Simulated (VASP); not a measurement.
Wanted: the native input for a VASP 6.6.1 run.

| Item | Value |
| --- | --- |
| Task | single point |
| Functional | PBE |
| Potentials or basis | VASP PAW PBE potentials, release 64 (Cd, F) |
| Cutoff | 600 eV |
| k mesh | 8 × 8 × 8 |
| Occupations | gaussian, width 0.02 eV |
| Spin | collinear spin |
| Starting moments | [3.0, 1.0, 2.0] μB |
| Dipole correction | no |
| Further INCAR settings | ALGO = Normal; EDIFF = 1e-06; NBANDS = 24 |

The structure of CdF2 lies in POSCAR:

```
CdF2
1.0
    0.0000000000      2.7406778771      2.7406778771
    2.7406778771      0.0000000000      2.7406778771
    2.7406778771      2.7406778771      0.0000000000
Cd F
1 2
Direct
    0.5000000000      0.5000000000      0.5000000000
    0.2500000000      0.2500000000      0.2500000000
    0.7500000000      0.7500000000      0.7500000000
```

The input as run:

INCAR

```
ALGO = Normal
EDIFF = 1E-6
ENCUT = 600
GGA = PE
GGA_COMPAT = F
ISIF = 2
ISMEAR = 0
ISPIN = 2
LASPH = T
LCHARG = F
LORBIT = 11
LREAL = F
LWAVE = F
MAGMOM = 3 1 2
NBANDS = 24
NELM = 200
PREC = Accurate
SIGMA = 0.02
```

KPOINTS

```
k-points
0
Gamma
  8 8 8
```

Potentials or basis: VASP PAW PBE potentials, release 64 (Cd, F).

The run is started by

```console
$ cat potpaw_PBE.64/Cd/POTCAR potpaw_PBE.64/F/POTCAR > POTCAR
$ mpirun -np 1 vasp_std > vasp.out
```

It gave:

```
Pressure                                              : 0.4 GPa
Band gap on the k mesh                                : 2.89 eV (least direct gap 3.45 eV)
Net moment                                            : 0.00 μB per cell
Valence electrons inside the program's atomic spheres : Cd 10.08; F 6.07
```

Wall time 32 s on 1 thread of Intel Xeon 8481C, on a shared host, peak memory 0.23 GiB.
